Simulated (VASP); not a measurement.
# RbBr in VASP: further runs

The runs below take RbBr through electric field gradients, with PBEsol.

Program: VASP 6.6.1. These are calculated values, not measurements. Logs are shortened: lines on timing, memory, paths and dates and some standing lists are left out, and cuts for length are marked.

## 1. The cell of the first run

Symmetry: I4/mmm, No. 139, tetragonal system. Conventional cell: a = 4.944 Å, b = 4.944 Å, c = 6.855 Å, α = 90.00°, β = 90.00°, γ = 90.00°. Within 4.5 Å of Rb (site symmetry 4/mmm) lie 6 Br at 3.43 to 3.50 Å. Br (site symmetry 4/mmm) has 6 Rb at 3.43 to 3.50 Å within 4.5 Å.

## 2. Electric field gradients, PBEsol (equal xx and yy strain of +2 %)

The input, INCAR:

```
SYSTEM = RbBr
PREC = Accurate ; ENCUT = 520
EDIFF = 1E-8 ; ISMEAR = -1
SIGMA = 0.03 ; LREAL = .FALSE.
LASPH = .TRUE. ; NELM = 100
ALGO = Normal ; ISIF = 2
LWAVE = .FALSE. ; LCHARG = .FALSE.
GGA = PS ; LEFG = .TRUE.
NBANDS = 15
```

The input, KPOINTS:

```
Automatic mesh
0
G
  7 7 7
  0 0 0
```

The input, POSCAR:

```
RbBr
1.0
    0.0000000000      3.4960500000      3.4275000000
    3.4960500000      0.0000000000      3.4275000000
    3.4960500000      3.4960500000      0.0000000000
Rb Br
1 1
Direct
    0.0000000000      0.0000000000      0.0000000000
    0.5000000000      0.5000000000      0.5000000000
```

Potentials or basis: VASP PAW PBE potentials, release 64 (Rb_sv, Br).

Command:

```
$ cat potpaw_PBE.64/Rb_sv/POTCAR potpaw_PBE.64/Br/POTCAR > POTCAR
$ mpirun -np 1 vasp_std > vasp.out
```

OUTCAR:

```text
SYSTEM = RbBr
   PREC = Accurate
   ENCUT = 520
   EDIFF = 1E-8
   ISMEAR = -1
   LREAL = .FALSE.
   LASPH = .TRUE.
   NELM = 100
   ISIF = 2
   GGA = PS

 ion  position               nearest neighbor table
   1  0.000  0.000  0.000-   2 3.43   2 3.43   2 3.50   2 3.50   2 3.50   2 3.50
   2  0.500  0.500  0.500-   1 3.43   1 3.43   1 3.50   1 3.50   1 3.50   1 3.50

  LATTYP: Found a body centered tetragonal cell.
 ALAT       =     4.9441613247
 C/A-ratio  =     1.3864838847

  Lattice vectors:

 A1 = (   0.0000000000,  -3.4960500000,  -3.4275000000)
 A2 = (   0.0000000000,   3.4960500000,  -3.4275000000)
 A3 = (   3.4960500000,   0.0000000000,   3.4275000000)

Analysis of symmetry for initial positions (statically):
=====================================================================
 Subroutine PRICEL returns:
 Original cell was already a primitive cell.

 Routine SETGRP: Setting up the symmetry group for a
 body centered tetragonal supercell.

 Subroutine GETGRP returns: Found 16 space group operations
 (whereof 16 operations were pure point group operations)
 out of a pool of 16 trial point group operations.

The static configuration has the point symmetry D_4h.

Analysis of symmetry for dynamics (positions and initial velocities):
=====================================================================
 Subroutine PRICEL returns:
 Original cell was already a primitive cell.

 Routine SETGRP: Setting up the symmetry group for a
 body centered tetragonal supercell.

 Subroutine GETGRP returns: Found 16 space group operations
 (whereof 16 operations were pure point group operations)
 out of a pool of 16 trial point group operations.

The dynamic configuration has the point symmetry D_4h.

 Subroutine INISYM returns: Found 16 space group operations
 (whereof 16 operations are pure point group operations),
 and found     1 'primitive' translations

----------------------------------------------------------------------------------------

                                     Primitive cell

  volume of cell :      83.7843

  direct lattice vectors                    reciprocal lattice vectors
     0.000000000  3.496050000  3.427500000    -0.143018550  0.143018550  0.145878920
     3.496050000  0.000000000  3.427500000     0.143018550 -0.143018550  0.145878920
     3.496050000  3.496050000  0.000000000     0.143018550  0.143018550 -0.145878920

  length of vectors
     4.895929110  4.895929110  4.944161325     0.249377767  0.249377767  0.249377767

  position of ions in fractional coordinates (direct lattice)
     0.000000000  0.000000000  0.000000000
     0.500000000  0.500000000  0.500000000

  ion indices of the primitive-cell ions
   primitive index   ion index
                 1           1
                 2           2

----------------------------------------------------------------------------------------

 KPOINTS: Automatic mesh

Automatic generation of k-mesh.
 Grid dimensions read from file:
 generate k-points for:    7    7    7

 Generating k-lattice:

  Cartesian coordinates                     Fractional coordinates (reciprocal lattice)
    -0.020431221  0.020431221  0.020839846     0.142857143 -0.000000000  0.000000000
     0.020431221 -0.020431221  0.020839846    -0.000000000  0.142857143  0.000000000
     0.020431221  0.020431221 -0.020839846     0.000000000  0.000000000  0.142857143

  Length of vectors
     0.035625395  0.035625395  0.035625395

  Shift w.r.t. Gamma in fractional coordinates (k-lattice)
     0.000000000  0.000000000  0.000000000

 Subroutine IBZKPT returns following result:
 ===========================================

 Found     40 irreducible k-points:

 Following reciprocal coordinates:
            Coordinates               Weight
  0.000000  0.000000  0.000000      1.000000
  0.142857  0.000000  0.000000      8.000000
  0.285714  0.000000  0.000000      8.000000
  0.428571  0.000000  0.000000      8.000000
  0.142857  0.142857  0.000000      2.000000
  0.285714  0.142857  0.000000      8.000000
[... 16 lines left out ...]
  0.428571  0.285714  0.142857      8.000000
 -0.428571  0.285714  0.142857     16.000000
 [... further k-points ...]
   k-points           NKPTS =     40   k-points in BZ     NKDIM =     40   number of bands    NBANDS=     15
   number of dos      NEDOS =    301   number of ions     NIONS =      2
   total plane-waves  NPLWV =  51840
   dimension x,y,z NGX =    36 NGY =   36 NGZ =   40
   dimension x,y,z NGXF=    72 NGYF=   72 NGZF=   80
   ions per type =               1   1
   NGX,Y,Z   is equivalent  to a cutoff of  12.22, 12.22, 13.45 a.u.
   NGXF,Y,Z  is equivalent  to a cutoff of  24.45, 24.45, 26.90 a.u.
 SYSTEM =  RbBr
   PREC   = accura    normal or accurate (medium, high low for compatibility)
   ISTART =      0    job   : 0-new  1-cont  2-samecut
   ICHARG =      2    charge: 1-file 2-atom 10-const
   ISPIN  =      1    spin polarized calculation?
   LNONCOLLINEAR =      F non collinear calculations
   LSORBIT =      F    spin-orbit coupling
   LASPH  =      T    aspherical Exc in radial PAW
   ENCUT  =  520.0 eV  38.22 Ry    6.18 a.u.   9.10  9.10  9.19*2*pi/ulx,y,z
   NELM   =    100;   NELMIN=  2; NELMDL= -5     # of ELM steps
   EDIFF  = 0.1E-07   stopping-criterion for ELM
   LREAL  =      F    real-space projection
   EDIFFG = 0.1E-06   stopping-criterion for IOM
   NSW    =      0    number of steps for IOM
   IBRION =     -1    ionic relax: 0-MD 1-quasi-New 2-CG
   NFREE  =      0    steps in history (QN), initial steepest desc. (CG)
   ISIF   =      2    stress and relaxation
   ISYM   =      2    0-nonsym 1-usesym 2-fastsym
   POTIM  = 0.5000    time-step for ionic-motion
   TEBEG  =    0.0;   TEEND  =   0.0 temperature during run
   PSTRESS=    0.0 pullay stress
   NELECT =      16.0000    total number of electrons
   NUPDOWN=      -1.0000    fix difference up-down
   EMIN   =  10.00;   EMAX   =-10.00  energy-range for DOS
   EFERMI =   0.00;   METHOD = LEGACY
   ISMEAR =    -1;   SIGMA  =   0.03  broadening in eV -4-tet -1-fermi 0-gaus
   EFERMI_NEDOS =   21; number of points for ismear=-14 and -15
   IALGO  =     38    algorithm
   IMIX   =      4    mixing-type and parameters
     AMIX     =   0.40;   BMIX     =  1.00
     AMIX_MAG =   1.60;   BMIX_MAG =  1.00
  volume/ion in A,a.u.               =      41.89       282.70
  Fermi-wavevector in a.u.,A,eV,Ry     =   0.942744  1.781528 12.092407  0.888767
  Thomas-Fermi vector in A             =   2.070384
   LORBIT       =      0    0 simple, 1 ext, 2 COOP (PROOUT), +10 PAW based schemes
   GGA     = PS    functional components
   LHFCALC =     F    Hartree Fock is set to
   AEXX    =    0.0000 exact exchange contribution
   IVDW    =     0    specifies the selected vdW correction
   LEPSILON=     F    determine dielectric tensor
   LRPA    =     F    only Hartree local field effects (RPA)
 non-spin polarized calculation
  energy-cutoff  :      520.00
  volume of cell :       83.78
 maximum number of plane-waves:      2276
   NGX = 19   NGY = 19   NGZ = 19

 number of electron      15.9999998 magnetization

 Free energy of the ion-electron system (eV)
  ---------------------------------------------------
  ext. energy  EPLUGINS =         0.00000000
  ---------------------------------------------------
  free energy    TOTEN  =        -6.34812319 eV

  energy without entropy =       -6.34812319  energy(sigma->0) =       -6.34812319

 E-fermi :  -1.3757     XC(G=0):  -7.2384

 val. band max:       -1.9765297473   @ k =   0.0000   0.0000   0.0000
 cond. band min:       2.1341314627   @ k =   0.0000   0.0000   0.0000
 fundamental gap:      4.1106612100
 Fermi energy:        -1.3757055960

 k-point     1 :       0.0000    0.0000    0.0000
  band No.  band energies     occupation
      1     -26.4295      2.00000
      2     -14.1438      2.00000
      3     -10.5155      2.00000
      4     -10.5125      2.00000
      5     -10.5125      2.00000
      6      -1.9954      2.00000
      7      -1.9954      2.00000
      8      -1.9765      2.00000
      9       2.1341      0.00000
     10       5.1660      0.00000
     11       5.1660      0.00000
     12       5.2860      0.00000
     13       6.0149      0.00000
     14       6.1178      0.00000
     15       8.7356      0.00000
[... 397 lines left out ...]
 k-point    24 :      -0.4286    0.2857    0.1429
  band No.  band energies     occupation
      1     -26.4205      2.00000
      2     -14.1422      2.00000
      3     -10.5865      2.00000
      4     -10.5637      2.00000
      5     -10.5067      2.00000
      6      -2.6769      2.00000
      7      -2.3194      2.00000
      8      -2.2820      2.00000
      9       4.6918      0.00000
     10       5.0384      0.00000
     11       6.4386      0.00000
     12       7.0379      0.00000
     13       7.6816      0.00000
     14       8.1734      0.00000
     15       8.8415      0.00000

 [... further k-points ...]
[... 5 lines left out ...]
  --------------------------------------------------------------------------------------
  -------------------------------------------------------------------------------------
  Total       -0.3453682     -0.3453682     -0.0975198      0.0000000      0.0000000      0.0000000
  in kB       -6.6043522     -6.6043522     -1.8648360      0.0000000      0.0000000      0.0000000
  external PRESSURE =      -5.0245135 kB  Pullay stress =       0.0000000 kB

 VOLUME and BASIS-vectors are now :
 -----------------------------------------------------------------------------
  energy-cutoff  :      520.00
  volume of cell :       83.78
      direct lattice vectors                 reciprocal lattice vectors
     0.000000000  3.496050000  3.427500000    -0.143018550  0.143018550  0.145878920
     3.496050000  0.000000000  3.427500000     0.143018550 -0.143018550  0.145878920
     3.496050000  3.496050000  0.000000000     0.143018550  0.143018550 -0.145878920

 POSITION                                       TOTAL-FORCE (eV/Angst)
 -----------------------------------------------------------------------------------
      0.00000      0.00000      0.00000         0.000000      0.000000     -0.000000
      3.49605      3.49605      3.42750         0.000000      0.000000      0.000000
 -----------------------------------------------------------------------------------
    total drift:                                0.000000      0.000000      0.000000

  FREE ENERGIE OF THE ION-ELECTRON SYSTEM (eV)
  ---------------------------------------------------
  free  energy   TOTEN  =        -6.3481231907 eV

  energy  without entropy=       -6.3481231907  energy(sigma->0) =       -6.34812319

 Electric field gradients (V/A^2)
---------------------------------------------------------------------
 ion       V_xx      V_yy      V_zz      V_xy      V_xz      V_yz
---------------------------------------------------------------------
   1       2.933     2.933    -5.866    -0.000    -0.000    -0.000
   2       1.915     1.915    -3.831     0.000    -0.001    -0.001
---------------------------------------------------------------------

 Electric field gradients after diagonalization (V/A^2)
 (convention: |V_zz| > |V_xx| > |V_yy|)
----------------------------------------------------------------------
 ion       V_xx      V_yy      V_zz     asymmetry (V_yy - V_xx)/ V_zz
----------------------------------------------------------------------
   1       2.933     2.933    -5.866       0.000
   2       1.915     1.915    -3.831       0.000
----------------------------------------------------------------------

           NMR quadrupolar parameters

 Cq : quadrupolar parameter    Cq=e*Q*V_zz/h
 eta: asymmetry parameters     (V_yy - V_xx)/ V_zz
 Q  : nuclear electric quadrupole moment in mb (millibarn)
----------------------------------------------------------------------
 ion       Cq(MHz)       eta       Q (mb)
----------------------------------------------------------------------
   1      -0.014       0.000       1.000
   2      -0.009       0.000       1.000
----------------------------------------------------------------------
```

Run time: 65 s. Hardware: 1 thread of Intel Xeon Platinum 8259CL at 2.50GHz (Skylake/Cascade Lake), shared host; peak memory 0.24 GiB.

Results:

```yaml
Free_energy: -6.3481 eV
Pressure: -0.5 GPa
Band_gap_on_the_k_mesh: 4.11 eV
Largest_electric_field_gradient_by_atom: Rb -5.9; Br -3.8 V/Å²
```

Levels at points of the mesh, in eV from the valence-band top:
```
           k point  band 5  band 6  band 7  band 8  band 9  band 10  band 11  band 12
(0.00, 0.00, 0.00)   -8.54   -0.02   -0.02    0.00    4.11     7.14     7.14     7.26
```

Electric field gradients, principal values (V/Å²):
```csv
atom,least,middle,greatest (by size)
1 Rb,2.933,2.933,-5.866
2 Br,1.915,1.915,-3.831
```

Caveat: the cell differs from its parent crystal (equal xx and yy strain of +2 %); without QUAD_EFG the Cq values of the log hold for a quadrupole moment of 1 mb, not for the nuclei; the PAW data sets were made with another functional, which shifts forces and pressure a little. A k mesh can miss the band edges.

## 3. Electric field gradients, PBEsol (equal xy, yz and zx shear strains of -2 %)

The input, INCAR:

```
SYSTEM = RbBr
ALGO     = Normal         ! electronic algorithm
EDIFF    = 1E-8           ! SCF threshold, eV
ENCUT    = 520            ! plane-wave cutoff, eV
GGA      = PS             ! functional
ISIF     = 2              ! what is computed and relaxed
ISMEAR   = -1             ! smearing method
LASPH    = .TRUE.         ! aspherical terms in the spheres
LCHARG   = .FALSE.        ! write CHGCAR
LEFG     = .TRUE.       
LREAL    = .FALSE.        ! projectors in reciprocal space
LWAVE    = .FALSE.        ! write WAVECAR
NBANDS   = 15             ! bands
NELM     = 100            ! most SCF steps
PREC     = Accurate       ! precision mode
SIGMA    = 0.03           ! smearing width, eV
```

The input, KPOINTS:

```
k-points
0
G
  7 7 7
  0 0 0
```

The input, POSCAR:

```
RbBr
1.0
   -0.0685500000      3.3932250000      3.3932250000
    3.3932250000     -0.0685500000      3.3932250000
    3.3932250000      3.3932250000     -0.0685500000
Rb Br
1 1
Direct
    0.0000000000      0.0000000000      0.0000000000
    0.5000000000      0.5000000000      0.5000000000
```

Potentials or basis: VASP PAW PBE potentials, release 64 (Rb_sv, Br).

Command:

```
$ cat potpaw_PBE.64/Rb_sv/POTCAR potpaw_PBE.64/Br/POTCAR > POTCAR
$ mpirun -np 1 vasp_std > vasp.out
```

OUTCAR:

```text
SYSTEM = RbBr
   EDIFF = 1E-8
   ENCUT = 520
   GGA = PS
   ISIF = 2
   ISMEAR = -1
   LASPH = .TRUE.
   LREAL = .FALSE.
   NELM = 100
   PREC = Accurate

 ion  position               nearest neighbor table
   1  0.000  0.000  0.000-   2 3.43   2 3.43   2 3.43   2 3.43   2 3.43   2 3.43
   2  0.500  0.500  0.500-   1 3.43   1 3.43   1 3.43   1 3.43   1 3.43   1 3.43

  LATTYP: Found a trigonal (rhomboedric) cell.
 ALAT       =     4.7992344081
 COS(alpha) =     0.4797000918

  Lattice vectors:

 A1 = (  -0.0685500000,   3.3932250000,   3.3932250000)
[... 645 lines left out ...]
  free  energy   TOTEN  =        -6.3542368280 eV

  energy  without entropy=       -6.3542368280  energy(sigma->0) =       -6.35423683

 Electric field gradients (V/A^2)
---------------------------------------------------------------------
 ion       V_xx      V_yy      V_zz      V_xy      V_xz      V_yz
---------------------------------------------------------------------
   1       0.000    -0.000     0.000     1.814     1.814     1.814
   2       0.000     0.000    -0.000    -2.363    -2.363    -2.363
---------------------------------------------------------------------

 Electric field gradients after diagonalization (V/A^2)
 (convention: |V_zz| > |V_xx| > |V_yy|)
----------------------------------------------------------------------
 ion       V_xx      V_yy      V_zz     asymmetry (V_yy - V_xx)/ V_zz
----------------------------------------------------------------------
   1      -1.814    -1.814     3.627       0.000
   2       2.363     2.363    -4.725       0.000
----------------------------------------------------------------------

           NMR quadrupolar parameters

 Cq : quadrupolar parameter    Cq=e*Q*V_zz/h
 eta: asymmetry parameters     (V_yy - V_xx)/ V_zz
 Q  : nuclear electric quadrupole moment in mb (millibarn)
----------------------------------------------------------------------
 ion       Cq(MHz)       eta       Q (mb)
----------------------------------------------------------------------
   1       0.009       0.000       1.000
   2      -0.011       0.000       1.000
----------------------------------------------------------------------
```

OSZICAR:

```text
N       E                     dE             d eps       ncg     rms          rms(c)
DAV:   1     0.821785016347E+02    0.82179E+02   -0.66427E+03  1320   0.916E+02
DAV:   2    -0.602625085873E+00   -0.82781E+02   -0.75841E+02  1870   0.162E+02
DAV:   3    -0.639683462411E+01   -0.57942E+01   -0.57633E+01  1769   0.438E+01
DAV:   4    -0.655859156033E+01   -0.16176E+00   -0.16173E+00  1901   0.681E+00
DAV:   5    -0.655957137861E+01   -0.97982E-03   -0.97981E-03  1832   0.545E-01    0.277E+00
DAV:   6    -0.636059721610E+01    0.19897E+00   -0.23607E-01  1663   0.227E+00    0.181E+00
DAV:   7    -0.634382620419E+01    0.16771E-01   -0.10212E-01  1761   0.159E+00    0.921E-01
DAV:   8    -0.635356749096E+01   -0.97413E-02   -0.12140E-02  1442   0.636E-01    0.105E-01
DAV:   9    -0.635385452256E+01   -0.28703E-03   -0.52374E-04  1846   0.116E-01    0.598E-02
DAV:  10    -0.635422741436E+01   -0.37289E-03   -0.49077E-04  1411   0.116E-01    0.214E-02
DAV:  11    -0.635423048656E+01   -0.30722E-05   -0.23154E-05  1855   0.249E-02    0.771E-03
DAV:  12    -0.635423661032E+01   -0.61238E-05   -0.93100E-06  1425   0.166E-02    0.150E-03
DAV:  13    -0.635423682283E+01   -0.21251E-06   -0.34917E-07  1880   0.328E-03    0.218E-03
DAV:  14    -0.635423682437E+01   -0.15427E-08   -0.17361E-07  1446   0.215E-03    0.103E-03
DAV:  15    -0.635423682797E+01   -0.35934E-08   -0.14705E-08  1705   0.631E-04
   1 F= -.63542368E+01 E0= -.63542368E+01  d E =-.251771E-11
```

It took 53 s on 1 thread of Intel Xeon Platinum 8259CL at 2.50GHz (Skylake/Cascade Lake), shared host; peak memory 0.23 GiB.

What came out:

```yaml
Free_energy: -6.3542 eV
Pressure: 0.0 GPa
Band_gap_on_the_k_mesh: 4.18 eV
Largest_electric_field_gradient_by_atom: Rb +3.6; Br -4.7 V/Å²
```

Stress tensor (GPa, compression positive):
```
-0.03  0.08  0.08
 0.08 -0.03  0.08
 0.08  0.08 -0.03
```

Electric field gradients, principal values (V/Å²):
| atom | least | middle | greatest (by size) |
| --- | --- | --- | --- |
| 1 Rb | -1.814 | -1.814 | 3.627 |
| 2 Br | 2.363 | 2.363 | -4.725 |

Caveat: the cell differs from its parent crystal (equal xy, yz and zx shear strains of -2 %); without QUAD_EFG the Cq values of the log hold for a quadrupole moment of 1 mb, not for the nuclei; the PAW data sets were made with another functional, which shifts forces and pressure a little. A k mesh can miss the band edges.

(Continued in part 2 of 2.)
